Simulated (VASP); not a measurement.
Write the native input for VASP 6.6.1 that does the following.

| Item | Value |
| --- | --- |
| Task | single point |
| Functional | RPBE |
| Potentials or basis | VASP PAW PBE potentials, release 64 (V_sv) |
| Cutoff | 500 eV |
| k mesh | 11 × 11 × 11 |
| Occupations | fermi-dirac, width 0.1 eV |
| Spin | no spin polarisation |
| Dipole correction | no |
| Further INCAR settings | ALGO = Normal; EDIFF = 1e-06; NBANDS = 20 |

The structure of V lies in POSCAR:

```
V
1.0
    0.0000000000      2.7310440588      2.7310440588
    2.7310440588      0.0000000000      2.7310440588
    2.7310440588      2.7310440588      0.0000000000
V
2
Direct
    0.1250000000      0.1250000000      0.1250000000
    0.8750000000      0.8750000000      0.8750000000
```

This isn't the form of V at room conditions, which is bcc.

These files were run (other wordings do the same):

INCAR

```
SYSTEM = V
PREC = Accurate
ENCUT = 500
EDIFF = 1E-6
ISMEAR = -1
SIGMA = 0.1
LREAL = .False.
LASPH = .True.
NELM = 120
ALGO = Normal
ISIF = 2
LWAVE = .False.
LCHARG = .False.
GGA = RP
NBANDS = 20
GGA_COMPAT = .False.
```

KPOINTS

```
regular mesh
0
Gamma
  11 11 11
  0 0 0
```

Potentials or basis: VASP PAW PBE potentials, release 64 (V_sv).

Launch:

```sh
$ cat potpaw_PBE.64/V_sv/POTCAR > POTCAR
$ mpirun -np 1 vasp_std > vasp.out
```

It gave:

```yaml
Pressure: -1.8 GPa
Band_gap_on_the_k_mesh: zero (bands 13 and 14 overlap by 0.64 eV)
```

Caveat: the PAW data sets were made with another functional, which shifts forces and pressure a little.

Wall time 35 s on 1 thread of Intel Xeon 8481C, with other jobs on the host, peak memory 0.17 GiB.
